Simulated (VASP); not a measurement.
# Fe3N2 (R32) in VASP: single point with PBE

Aim: the single point of Fe3N2 with PBE.

Program: VASP 6.6.1. These are calculated values, not measurements. Logs are shortened: lines on timing, memory, paths and dates and some standing lists are left out, and cuts for length are marked.

## 1. The cell of the first run

It takes space group R32 (No. 155, trigonal). Conventional cell: a = 4.487 Å, b = 4.487 Å, c = 7.468 Å, α = 90.00°, β = 90.00°, γ = 120.00°. Within 2.7 Å of Fe (site symmetry 2) lie 4 N at 1.89 to 1.99 Å and 8 Fe at 2.49 to 2.61 Å. Within 2.7 Å of N (site symmetry 3) lie 6 Fe at 1.89 to 1.99 Å and 4 N at 2.60 to 2.69 Å.

The cell was generated, and may not be a known phase.

## 2. Single point, PBE, collinear spin, ferromagnetic start

File INCAR:

```
SYSTEM = Fe3N2
ALGO = Normal ; EDIFF = 1E-6
ENCUT = 600 ; GGA = PE
GGA_COMPAT = .False. ; ISIF = 2
ISMEAR = 0 ; ISPIN = 2
LASPH = .True. ; LCHARG = .False.
LMAXMIX = 4 ; LORBIT = 11
LREAL = .False. ; LWAVE = .False.
MAGMOM = 4 4 4 0 0 ; NBANDS = 29
NELM = 200 ; PREC = Accurate
SIGMA = 0.15
```

File KPOINTS:

```
k-points
0
Gamma
  3 3 3
  0 0 0
```

File POSCAR:

```
Fe3N2
1.0
    2.2433370713      1.2951912620      2.4892089832
   -2.2433370713      1.2951912620      2.4892089832
    0.0000000000     -2.5903825240      2.4892089832
Fe N
3 2
Direct
    0.5000000000      0.1725345143      0.8274654857
    0.8274654857      0.5000000000      0.1725345143
    0.1725345143      0.8274654857      0.5000000000
    0.3198448192      0.3198448192      0.3198448192
    0.6801551808      0.6801551808      0.6801551808
```

Potentials or basis: VASP PAW PBE potentials, release 64 (Fe, N).

Run with:

```bash
$ cat potpaw_PBE.64/Fe/POTCAR potpaw_PBE.64/N/POTCAR > POTCAR
$ mpirun -np 1 vasp_std > vasp.out
```

OUTCAR:

```text
SYSTEM = Fe3N2
   EDIFF = 1E-6
   ENCUT = 600
   GGA = PE
   ISIF = 2
   ISMEAR = 0
   ISPIN = 2
   LASPH = .True.
   LORBIT = 11
   LREAL = .False.
   NELM = 200
   PREC = Accurate

 ion  position               nearest neighbor table
   1  0.500  0.173  0.827-   5 1.89   4 1.89   4 1.99   5 1.99   3 2.49   2 2.49   3 2.54   2 2.54
                             3 2.61   2 2.61   2 2.61   3 2.61
   2  0.827  0.500  0.173-   4 1.89   5 1.89   5 1.99   4 1.99   3 2.49   1 2.49   3 2.54   1 2.54
                             3 2.61   1 2.61   1 2.61   3 2.61
   3  0.173  0.827  0.500-   4 1.89   5 1.89   5 1.99   4 1.99   2 2.49   1 2.49   1 2.54   2 2.54
                             2 2.61   1 2.61   1 2.61   2 2.61
   4  0.320  0.320  0.320-   2 1.89   3 1.89   1 1.89   3 1.99   1 1.99   2 1.99
   5  0.680  0.680  0.680-   1 1.89   3 1.89   2 1.89   3 1.99   2 1.99   1 1.99

  LATTYP: Found a trigonal (rhomboedric) cell.
 ALAT       =     3.5925259891
 COS(alpha) =     0.2201353683

  Lattice vectors:

 A1 = (   2.2433370713,   1.2951912620,   2.4892089832)
 A2 = (  -2.2433370713,   1.2951912620,   2.4892089832)
 A3 = (   0.0000000000,  -2.5903825240,   2.4892089832)

Analysis of symmetry for initial positions (statically):
=====================================================================
 Subroutine PRICEL returns:
 Original cell was already a primitive cell.

 Routine SETGRP: Setting up the symmetry group for a
 trigonal (rhombohedral) supercell.

 Subroutine GETGRP returns: Found  6 space group operations
 (whereof  6 operations were pure point group operations)
 out of a pool of 12 trial point group operations.

The static configuration has the point symmetry D_3 .

Analysis of symmetry for dynamics (positions and initial velocities):
=====================================================================
 Subroutine PRICEL returns:
 Original cell was already a primitive cell.

 Routine SETGRP: Setting up the symmetry group for a
 trigonal (rhombohedral) supercell.

 Subroutine GETGRP returns: Found  6 space group operations
 (whereof  6 operations were pure point group operations)
 out of a pool of 12 trial point group operations.

The dynamic configuration has the point symmetry D_3 .

Analysis of structural, dynamic, and magnetic symmetry:
=====================================================================
 Subroutine PRICEL returns:
 Original cell was already a primitive cell.

 Routine SETGRP: Setting up the symmetry group for a
 trigonal (rhombohedral) supercell.

 Subroutine GETGRP returns: Found  6 space group operations
 (whereof  6 operations were pure point group operations)
 out of a pool of 12 trial point group operations.

The overall configuration has the point symmetry D_3 .

 Subroutine INISYM returns: Found  6 space group operations
 (whereof  6 operations are pure point group operations),
 and found     1 'primitive' translations

----------------------------------------------------------------------------------------

                                     Primitive cell

  volume of cell :      43.3951

  direct lattice vectors                    reciprocal lattice vectors
     2.243337071  1.295191262  2.489208983     0.222882244  0.128681123  0.133911349
    -2.243337071  1.295191262  2.489208983    -0.222882244  0.128681123  0.133911349
     0.000000000 -2.590382524  2.489208983     0.000000000 -0.257362247  0.133911349

  length of vectors
     3.592525989  3.592525989  3.592525989     0.290116486  0.290116486  0.290116486

  position of ions in fractional coordinates (direct lattice)
     0.500000000  0.172534514  0.827465486
     0.827465486  0.500000000  0.172534514
     0.172534514  0.827465486  0.500000000
     0.319844819  0.319844819  0.319844819
     0.680155181  0.680155181  0.680155181

  ion indices of the primitive-cell ions
   primitive index   ion index
                 1           1
                 2           2
                 3           3
                 4           4
                 5           5

----------------------------------------------------------------------------------------

 KPOINTS: k-points

Automatic generation of k-mesh.
[... 25 lines left out ...]
  0.333333  0.333333 -0.000000      6.000000
 -0.333333  0.333333  0.000000      6.000000
  0.333333  0.333333  0.333333      2.000000
 -0.333333  0.333333  0.333333      6.000000
   k-points           NKPTS =      6   k-points in BZ     NKDIM =      6   number of bands    NBANDS=     29
   number of dos      NEDOS =    301   number of ions     NIONS =      5
   total plane-waves  NPLWV =  27000
   dimension x,y,z NGX =    30 NGY =   30 NGZ =   30
   dimension x,y,z NGXF=    60 NGYF=   60 NGZF=   60
   ions per type =               3   2
   NGX,Y,Z   is equivalent  to a cutoff of  13.88, 13.88, 13.88 a.u.
   NGXF,Y,Z  is equivalent  to a cutoff of  27.77, 27.77, 27.77 a.u.
 SYSTEM =  Fe3N2
   PREC   = accura    normal or accurate (medium, high low for compatibility)
   ISTART =      0    job   : 0-new  1-cont  2-samecut
   ICHARG =      2    charge: 1-file 2-atom 10-const
   ISPIN  =      2    spin polarized calculation?
   LNONCOLLINEAR =      F non collinear calculations
   LSORBIT =      F    spin-orbit coupling
   LASPH  =      T    aspherical Exc in radial PAW
   ENCUT  =  600.0 eV  44.10 Ry    6.64 a.u.   7.18  7.18  7.18*2*pi/ulx,y,z
   NELM   =    200;   NELMIN=  2; NELMDL= -5     # of ELM steps
   EDIFF  = 0.1E-05   stopping-criterion for ELM
   LREAL  =      F    real-space projection
   EDIFFG = 0.1E-04   stopping-criterion for IOM
   NSW    =      0    number of steps for IOM
   IBRION =     -1    ionic relax: 0-MD 1-quasi-New 2-CG
   NFREE  =      0    steps in history (QN), initial steepest desc. (CG)
   ISIF   =      2    stress and relaxation
   ISYM   =      2    0-nonsym 1-usesym 2-fastsym
   POTIM  = 0.5000    time-step for ionic-motion
   TEBEG  =    0.0;   TEEND  =   0.0 temperature during run
   PSTRESS=    0.0 pullay stress
   NELECT =      34.0000    total number of electrons
   NUPDOWN=      -1.0000    fix difference up-down
   EMIN   =  10.00;   EMAX   =-10.00  energy-range for DOS
   EFERMI =   0.00;   METHOD = LEGACY
   ISMEAR =     0;   SIGMA  =   0.15  broadening in eV -4-tet -1-fermi 0-gaus
   EFERMI_NEDOS =   21; number of points for ismear=-14 and -15
   IALGO  =     38    algorithm
   IMIX   =      4    mixing-type and parameters
     AMIX     =   0.40;   BMIX     =  1.00
     AMIX_MAG =   1.60;   BMIX_MAG =  1.00
  volume/ion in A,a.u.               =       8.68        58.57
  Fermi-wavevector in a.u.,A,eV,Ry     =   1.509225  2.852023 30.990826  2.277761
  Thomas-Fermi vector in A             =   2.619576
   LORBIT       =     11    0 simple, 1 ext, 2 COOP (PROOUT), +10 PAW based schemes
   GGA     = PE    functional components
   LHFCALC =     F    Hartree Fock is set to
   AEXX    =    0.0000 exact exchange contribution
   IVDW    =     0    specifies the selected vdW correction
   LEPSILON=     F    determine dielectric tensor
   LRPA    =     F    only Hartree local field effects (RPA)
 spin polarized calculation
 Gauss-broadening in eV      SIGMA  =   0.15
  energy-cutoff  :      600.00
  volume of cell :       43.40
 maximum number of plane-waves:      1457
 NGX is ok and might be reduce to    30
   NGX = 15   NGY = 15   NGZ = 15

 number of electron      34.0000000 magnetization      12.0000000

 number of electron      34.0000002 magnetization       0.3791304

 Free energy of the ion-electron system (eV)
  ---------------------------------------------------
  ext. energy  EPLUGINS =         0.00000000
  ---------------------------------------------------
  free energy    TOTEN  =       -41.13902575 eV

  energy without entropy =      -41.09029074  energy(sigma->0) =      -41.11465824

 E-fermi :   7.7940     XC(G=0): -13.4397

 val. band max:        7.7614636511   @ k =   0.3333   0.3333   0.3333
 cond. band min:       7.8054237807   @ k =   0.3333   0.3333   0.3333
 fundamental gap:      0.0439601296
 Fermi energy:         7.7939910922

 spin component 1

 k-point     1 :       0.0000    0.0000    0.0000
  band No.  band energies     occupation
      1     -10.6888      1.00000
      2      -7.9524      1.00000
      3       0.0693      1.00000
      4       0.0693      1.00000
      5       0.5558      1.00000
      6       2.3182      1.00000
[... 181 lines left out ...]
     28      19.4426      0.00000
     29      21.0269      0.00000
 Fermi energy:         7.7939910922

 spin component 2

 k-point     1 :       0.0000    0.0000    0.0000
  band No.  band energies     occupation
      1     -10.6927      1.00000
      2      -7.9567      1.00000
      3       0.0862      1.00000
      4       0.0862      1.00000
      5       0.5925      1.00000
      6       2.3416      1.00000
[... 181 lines left out ...]
     28      19.4664      0.00000
     29      21.0538      0.00000

------------------------ aborting loop because EDIFF is reached ----------------------------------------

  FORCE on cell =-STRESS in cart. coord.  units (eV):
  Direction    XX          YY          ZZ          XY          YZ          ZX
  --------------------------------------------------------------------------------------
  -------------------------------------------------------------------------------------
  Total        0.2512091      0.2512091      0.4482045      0.0000000      0.0000000      0.0000000
  in kB        9.2748072      9.2748072     16.5480106      0.0000000      0.0000000      0.0000000
  external PRESSURE =      11.6992083 kB  Pullay stress =       0.0000000 kB

 VOLUME and BASIS-vectors are now :
 -----------------------------------------------------------------------------
  energy-cutoff  :      600.00
  volume of cell :       43.40
      direct lattice vectors                 reciprocal lattice vectors
     2.243337071  1.295191262  2.489208983     0.222882244  0.128681123  0.133911349
    -2.243337071  1.295191262  2.489208983    -0.222882244  0.128681123  0.133911349
     0.000000000 -2.590382524  2.489208983     0.000000000 -0.257362247  0.133911349

 POSITION                                       TOTAL-FORCE (eV/Angst)
 -----------------------------------------------------------------------------------
      0.73462     -1.27239      3.73381         0.019554     -0.033868      0.000000
      0.73462      1.27239      3.73381         0.019554      0.033868      0.000000
     -1.46923      0.00000      3.73381        -0.039108      0.000000      0.000000
      0.00000      0.00000      2.38848         0.000000      0.000000      0.029753
      0.00000      0.00000      5.07915         0.000000      0.000000     -0.029753
 -----------------------------------------------------------------------------------
    total drift:                                0.000000     -0.000000      0.000000

  FREE ENERGIE OF THE ION-ELECTRON SYSTEM (eV)
  ---------------------------------------------------
  free  energy   TOTEN  =       -41.1390257472 eV

  energy  without entropy=      -41.0902907352  energy(sigma->0) =      -41.11465824

 total charge

# of ion       s       p       d       tot
------------------------------------------
    1        0.439   0.678   6.509   7.626
    2        0.439   0.678   6.509   7.626
    3        0.439   0.678   6.509   7.626
    4        1.248   2.438   0.000   3.687
    5        1.248   2.438   0.000   3.687
--------------------------------------------------
tot          3.813   6.911  19.528  30.252

 magnetization (x)

# of ion       s       p       d       tot
------------------------------------------
    1       -0.000  -0.002   0.133   0.131
    2       -0.000  -0.002   0.133   0.131
    3       -0.000  -0.002   0.133   0.131
    4        0.001  -0.006   0.000  -0.005
    5        0.001  -0.006   0.000  -0.005
--------------------------------------------------
tot          0.001  -0.018   0.400   0.383
```

It took 42 s on 1 thread of Intel Xeon 8481C, shared host; peak memory 0.19 GiB.

What came out:

* Free energy: -41.1390 eV
* Pressure: 1.2 GPa
* Largest force: 0.039 eV/Å
* Net moment: 0.38 μB per cell
* Site moments: Fe +0.13; N -0.01 μB
* Valence electrons inside the program's atomic spheres: Fe 7.63; N 3.69

Forces on the atoms (eV/Å):
```
Fe   0.020 -0.034  0.000
Fe   0.020  0.034  0.000
Fe  -0.039  0.000  0.000
N    0.000  0.000  0.030
N    0.000  0.000 -0.030
```

Caveat: the k points lie up to 0.61 Å⁻¹ apart. With open d or f shells a metallic result of PBE can be an artefact of self-interaction; +U or a hybrid may open a gap.
